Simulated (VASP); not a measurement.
Runs of VASP 6.6.1 on CoO (zincblende type). The structure is that of space group F-43m (No. 216), or close to it. The cells are those of the table. 

| task | level | spin | cell | cutoff (eV) | gap on the mesh (eV) | pressure (GPa) | moment (μB) |
| --- | --- | --- | --- | --- | --- | --- | --- |
| relaxation of cell and atoms | PBE | collinear, ferromagnetic start | relaxed from a = 3.157 Å, angles 60.0°, 2 atoms | 600 | none | 0.0 | 2.73 |
| single point | PBE | off | a = 3.181 Å, angles 60.0°, 2 atoms | 520 | none | -13.8 | - |
| single point | PBE | non-collinear, typed start, SOC | a = 3.181 Å, angles 60.0°, 2 atoms | 520 | - | -0.1 | 2.73 |
| single point | PBE | collinear, ferromagnetic start | a = 3.181 Å, angles 60.0°, 2 atoms | 520 | none | -0.1 | (a) |
| electric field gradients | PBEsol | collinear, ferromagnetic start | a = 3.181 Å, angles 60.0°, 2 atoms | 520 | none | -8.2 | 2.76 |

Alike in all rows: potentials or basis VASP PAW PBE potentials, release 64 (Co, O); k mesh 13 × 13 × 13; smearing fermi-dirac 0.05 eV.

Problem. Fill in the values left out.

Solution. (a) 2.74.

Caveats: a cell with one magnetic atom can't hold antiferromagnetic order, which such compounds often take (at least some runs); semilocal functionals often make such compounds metallic where correlation or magnetic order opens a gap, which also shifts bond lengths (at least some runs); the cell stands under tension (at least some runs); an odd number of electrons without spin polarisation forces a metal (at least some runs); a magnetic or distorted state may lie lower (at least some runs); the PAW data sets were made with another functional, which shifts forces and pressure a little (at least some runs).

A gap of «none» marks levels without a gap at the run's occupations.

Run times: 5 timed runs behind this (inputs of 2 atoms) took 8.2 s to 6.3 min of wall time each (median 24 s), on one MPI rank of Intel Xeon 6975P-C (Granite Rapids). For example: PBE single point (2 runs), 8.2 to 23 s each; PBE cell relaxation, 80 s; PBE single point with spin-orbit coupling, 6.3 min. Launch command of the longest: `mpirun -np 1 vasp_ncl > vasp.out`. The times give a sense of scale, and aren't a controlled comparison. The hosts were shared with other jobs.
